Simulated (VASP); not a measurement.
# SiC in VASP: single point with PBE+D3(BJ)

Aim: the single point of SiC with PBE+D3(BJ).

Program: VASP 6.6.1. These are calculated values, not measurements. Logs are shortened: lines on timing, memory, paths and dates and some standing lists are left out, and cuts for length are marked.

### Step 1. The cell of the first run

The cell holds a slab with vacuum, 2 atoms: a = 3.091 Å, b = 3.091 Å, c = 28.000 Å, α = 90.00°, β = 90.00°, γ = 120.00°.

### Step 2. Single point, PBE+D3(BJ)

File INCAR:

```
SYSTEM = SiC
  PREC = Accurate
  ENCUT = 520
  EDIFF = 1E-6
  ISMEAR = 0
  SIGMA = 0.1
  LREAL = .False.
  LASPH = .True.
  NELM = 120
  ALGO = Normal
  ISIF = 2
  LWAVE = .False.
  LCHARG = .False.
  LDIPOL = .True.
  IDIPOL = 3
  DIPOL = 0.5 0.5 0.500
  GGA = PE
  IVDW = 12
  NBANDS = 11
  GGA_COMPAT = .False.
  NELMDL = -8
```

File KPOINTS:

```
Automatic mesh
0
Gamma
  9 9 1
  0 0 0
```

File POSCAR:

```
SiC
1.0
    3.0912139997      0.0000000000      0.0000000000
   -1.5456069998      2.6770698522      0.0000000000
    0.0000000000      0.0000000000     28.0000000000
C Si
1 1
Direct
    0.3333333333      0.6666666667      0.5000017839
    0.6666666667      0.3333333333      0.4999982161
```

Potentials or basis: VASP PAW PBE potentials, release 64 (C, Si).

Run with:

```sh
cat potpaw_PBE.64/C/POTCAR potpaw_PBE.64/Si/POTCAR > POTCAR
mpirun -np 1 vasp_std > vasp.out
```

OUTCAR:

```text
SYSTEM = SiC
   PREC = Accurate
   ENCUT = 520
   EDIFF = 1E-6
   ISMEAR = 0
   LREAL = .False.
   LASPH = .True.
   NELM = 120
   ISIF = 2
   GGA = PE
   IVDW = 12
   NELMDL = -8
 IVDW          = 12

 ion  position               nearest neighbor table
   1  0.333  0.667  0.500-   2 1.78   2 1.78   2 1.78
   2  0.667  0.333  0.500-   1 1.78   1 1.78   1 1.78

  LATTYP: Found a hexagonal cell.
 ALAT       =     3.0912139997
 C/A-ratio  =     9.0579299921

  Lattice vectors:

 A1 = (   3.0912139997,   0.0000000000,   0.0000000000)
 A2 = (  -1.5456069998,   2.6770698522,   0.0000000000)
 A3 = (   0.0000000000,   0.0000000000,  28.0000000000)

Analysis of symmetry for initial positions (statically):
=====================================================================
 Subroutine PRICEL returns:
 Original cell was already a primitive cell.

 Routine SETGRP: Setting up the symmetry group for a
 hexagonal supercell.

 Subroutine GETGRP returns: Found 12 space group operations
 (whereof 12 operations were pure point group operations)
 out of a pool of 24 trial point group operations.

The static configuration has the point symmetry D_3h.

Analysis of symmetry for dynamics (positions and initial velocities):
=====================================================================
 Subroutine PRICEL returns:
 Original cell was already a primitive cell.

 Routine SETGRP: Setting up the symmetry group for a
 hexagonal supercell.

 Subroutine GETGRP returns: Found 12 space group operations
 (whereof 12 operations were pure point group operations)
 out of a pool of 24 trial point group operations.

The dynamic configuration has the point symmetry D_3h.

 Subroutine INISYM returns: Found 12 space group operations
 (whereof 12 operations are pure point group operations),
 and found     1 'primitive' translations

----------------------------------------------------------------------------------------

                                     Primitive cell

  volume of cell :     231.7111

  direct lattice vectors                    reciprocal lattice vectors
     3.091214000  0.000000000  0.000000000     0.323497500  0.186771369  0.000000000
    -1.545607000  2.677069852  0.000000000     0.000000000  0.373542737  0.000000000
     0.000000000  0.000000000 28.000000000     0.000000000  0.000000000  0.035714286

  length of vectors
     3.091214000  3.091214000 28.000000000     0.373542737  0.373542737  0.035714286

  position of ions in fractional coordinates (direct lattice)
     0.333333333  0.666666667  0.500001784
     0.666666667  0.333333333  0.499998216

  ion indices of the primitive-cell ions
   primitive index   ion index
                 1           1
                 2           2

----------------------------------------------------------------------------------------

 KPOINTS: Automatic mesh

Automatic generation of k-mesh.
 Grid dimensions read from file:
 generate k-points for:    9    9    1

 Generating k-lattice:

  Cartesian coordinates                     Fractional coordinates (reciprocal lattice)
     0.035944167  0.020752374  0.000000000     0.111111111 -0.000000000  0.000000000
     0.000000000  0.041504749  0.000000000     0.000000000  0.111111111  0.000000000
     0.000000000  0.000000000  0.035714286     0.000000000  0.000000000  1.000000000

  Length of vectors
     0.041504749  0.041504749  0.035714286

  Shift w.r.t. Gamma in fractional coordinates (k-lattice)
     0.000000000  0.000000000  0.000000000

 Subroutine IBZKPT returns following result:
 ===========================================

 Found     12 irreducible k-points:

 Following reciprocal coordinates:
            Coordinates               Weight
  0.000000  0.000000  0.000000      1.000000
  0.111111  0.000000  0.000000      6.000000
  0.222222  0.000000  0.000000      6.000000
  0.333333  0.000000  0.000000      6.000000
  0.444444  0.000000  0.000000      6.000000
  0.111111  0.111111  0.000000      6.000000
  0.222222  0.111111  0.000000     12.000000
  0.333333  0.111111  0.000000     12.000000
  0.444444  0.111111  0.000000      6.000000
  0.222222  0.222222  0.000000      6.000000
  0.333333  0.222222  0.000000     12.000000
  0.333333  0.333333  0.000000      2.000000
   k-points           NKPTS =     12   k-points in BZ     NKDIM =     12   number of bands    NBANDS=     11
   number of dos      NEDOS =    301   number of ions     NIONS =      2
   total plane-waves  NPLWV = 120960
   dimension x,y,z NGX =    24 NGY =   24 NGZ =  210
   dimension x,y,z NGXF=    48 NGYF=   48 NGZF=  420
   ions per type =               1   1
   NGX,Y,Z   is equivalent  to a cutoff of  12.91, 12.91, 12.47 a.u.
   NGXF,Y,Z  is equivalent  to a cutoff of  25.81, 25.81, 24.94 a.u.
 SYSTEM =  SiC
   PREC   = accura    normal or accurate (medium, high low for compatibility)
   ISTART =      0    job   : 0-new  1-cont  2-samecut
   ICHARG =      2    charge: 1-file 2-atom 10-const
   ISPIN  =      1    spin polarized calculation?
   LNONCOLLINEAR =      F non collinear calculations
   LSORBIT =      F    spin-orbit coupling
   LASPH  =      T    aspherical Exc in radial PAW
   ENCUT  =  520.0 eV  38.22 Ry    6.18 a.u.   5.75  5.75 52.06*2*pi/ulx,y,z
   NELM   =    120;   NELMIN=  2; NELMDL= -8     # of ELM steps
   EDIFF  = 0.1E-05   stopping-criterion for ELM
   LREAL  =      F    real-space projection
   EDIFFG = 0.1E-04   stopping-criterion for IOM
   NSW    =      0    number of steps for IOM
   IBRION =     -1    ionic relax: 0-MD 1-quasi-New 2-CG
   NFREE  =      0    steps in history (QN), initial steepest desc. (CG)
   ISIF   =      2    stress and relaxation
   ISYM   =      2    0-nonsym 1-usesym 2-fastsym
   POTIM  = 0.5000    time-step for ionic-motion
   TEBEG  =    0.0;   TEEND  =   0.0 temperature during run
   PSTRESS=    0.0 pullay stress
   NELECT =       8.0000    total number of electrons
   NUPDOWN=      -1.0000    fix difference up-down
   EMIN   =  10.00;   EMAX   =-10.00  energy-range for DOS
   EFERMI =   0.00;   METHOD = LEGACY
   ISMEAR =     0;   SIGMA  =   0.10  broadening in eV -4-tet -1-fermi 0-gaus
   EFERMI_NEDOS =   21; number of points for ismear=-14 and -15
   IALGO  =     38    algorithm
   IMIX   =      4    mixing-type and parameters
     AMIX     =   0.40;   BMIX     =  1.00
     AMIX_MAG =   1.60;   BMIX_MAG =  1.00
  volume/ion in A,a.u.               =     115.86       781.83
  Fermi-wavevector in a.u.,A,eV,Ry     =   0.533076  1.007368  3.866370  0.284170
  Thomas-Fermi vector in A             =   1.556856
   LORBIT       =      0    0 simple, 1 ext, 2 COOP (PROOUT), +10 PAW based schemes
   GGA     = PE    functional components
   LHFCALC =     F    Hartree Fock is set to
   AEXX    =    0.0000 exact exchange contribution
   IVDW    =    12    specifies the selected vdW correction
   LEPSILON=     F    determine dielectric tensor
   LRPA    =     F    only Hartree local field effects (RPA)
 non-spin polarized calculation
 Gauss-broadening in eV      SIGMA  =   0.10
  energy-cutoff  :      520.00
  volume of cell :      231.71
 maximum number of plane-waves:      6262
 NGX is ok and might be reduce to    24
   NGX = 11   NGY = 11   NGZ =105

 number of electron       8.0000001 magnetization

 dipolmoment           0.000000      0.000000      0.000016 electrons x Angstroem

 Free energy of the ion-electron system (eV)
  ---------------------------------------------------
  ext. energy  EPLUGINS =         0.00000000
  ---------------------------------------------------
  free energy    TOTEN  =       -14.05338140 eV

  energy without entropy =      -14.05338140  energy(sigma->0) =      -14.05338140

 E-fermi :  -3.4268     XC(G=0):  -1.5741

 val. band max:       -3.8469330788   @ k =   0.3333   0.3333   0.0000
 cond. band min:      -1.2809802757   @ k =   0.3333   0.3333   0.0000
 fundamental gap:      2.5659528030
 Fermi energy:        -3.4267532306

 k-point     1 :       0.0000    0.0000    0.0000
  band No.  band energies     occupation
      1     -17.5486      2.00000
      2      -7.6242      2.00000
      3      -5.1729      2.00000
      4      -5.1729      2.00000
      5      -0.7754      0.00000
      6       0.8553      0.00000
      7       1.1753      0.00000
      8       1.5715      0.00000
      9       1.5794      0.00000
     10       2.3657      0.00000
     11       2.5746      0.00000

 k-point     2 :       0.1111    0.0000    0.0000
  band No.  band energies     occupation
      1     -17.3454      2.00000
      2      -7.4112      2.00000
      3      -6.0204      2.00000
      4      -5.4048      2.00000
      5      -0.4586      0.00000
      6       1.0878      0.00000
      7       1.4367      0.00000
      8       1.8267      0.00000
      9       1.8405      0.00000
     10       2.5954      0.00000
     11       2.7900      0.00000

 k-point     3 :       0.2222    0.0000    0.0000
  band No.  band energies     occupation
      1     -16.7489      2.00000
      2      -7.8474      2.00000
      3      -6.7857      2.00000
      4      -5.9102      2.00000
      5       0.1786      0.00000
      6       1.6234      0.00000
      7       1.8958      0.00000
      8       2.2564      0.00000
      9       2.4695      0.00000
     10       2.8292      0.00000
     11       3.0047      0.00000
[... 99 lines left out ...]
 k-point    11 :       0.3333    0.2222    0.0000
  band No.  band energies     occupation
      1     -14.3870      2.00000
      2     -11.0840      2.00000
      3      -8.7058      2.00000
      4      -4.2928      2.00000
      5      -0.9824      0.00000
      6       2.5745      0.00000
      7       3.7651      0.00000
      8       4.2666      0.00000
      9       5.9481      0.00000
     10       5.9500      0.00000
     11       6.1957      0.00000

 k-point    12 :       0.3333    0.3333    0.0000
  band No.  band energies     occupation
      1     -13.9960      2.00000
      2     -11.1046      2.00000
      3      -9.5090      2.00000
      4      -3.8469      2.00000
      5      -1.2810      0.00000
      6       3.0690      0.00000
      7       3.4080      0.00000
      8       4.9787      0.00000
      9       6.6988      0.00000
     10       7.6001      0.00000
     11       7.7240      0.00000

------------------------ aborting loop because EDIFF is reached ----------------------------------------

 vacuum level on the upper side and lower side of the slab       (xc-potential included)        -0.008        -0.009

 Edisp (eV)   -0.24407

 E8    (eV) :    -0.0968

  FORCE on cell =-STRESS in cart. coord.  units (eV):
  Direction    XX          YY          ZZ          XY          YZ          ZX
  --------------------------------------------------------------------------------------
  -------------------------------------------------------------------------------------
  Total      -0.01635    -0.01635    -0.00627    -0.00000     0.00000     0.00000
  in kB      -0.11302    -0.11302    -0.04334    -0.00000     0.00000     0.00000
  external pressure =       -0.09 kB  Pullay stress =        0.00 kB

 VOLUME and BASIS-vectors are now :
 -----------------------------------------------------------------------------
  energy-cutoff  :      520.00
  volume of cell :      231.71
      direct lattice vectors                 reciprocal lattice vectors
     3.091214000  0.000000000  0.000000000     0.323497500  0.186771369  0.000000000
    -1.545607000  2.677069852  0.000000000     0.000000000  0.373542737  0.000000000
     0.000000000  0.000000000 28.000000000     0.000000000  0.000000000  0.035714286

 POSITION                                       TOTAL-FORCE (eV/Angst)
 -----------------------------------------------------------------------------------
     -0.00000      1.78471     14.00005         0.000000     -0.000000      0.000000
      1.54561      0.89236     13.99995        -0.000000      0.000000      0.000000
 -----------------------------------------------------------------------------------
    total drift:                               -0.000000      0.000000     -0.010950

  FREE ENERGIE OF THE ION-ELECTRON SYSTEM (eV)
  ---------------------------------------------------
  free  energy   TOTEN  =       -14.2974504756 eV

  energy  without entropy=      -14.2974504756  energy(sigma->0) =      -14.29745048

 vacuum level on the upper side and lower side of the slab         1.169         1.169
```

Run time: 42 s. Hardware: 1 thread of Intel Xeon Platinum 8559C (Emerald Rapids), shared host; peak memory 0.34 GiB.

What came out:

```
Free energy                : -14.2975 eV
Band gap on the k mesh     : 2.57 eV
Dispersion energy per atom : -0.122 eV
```
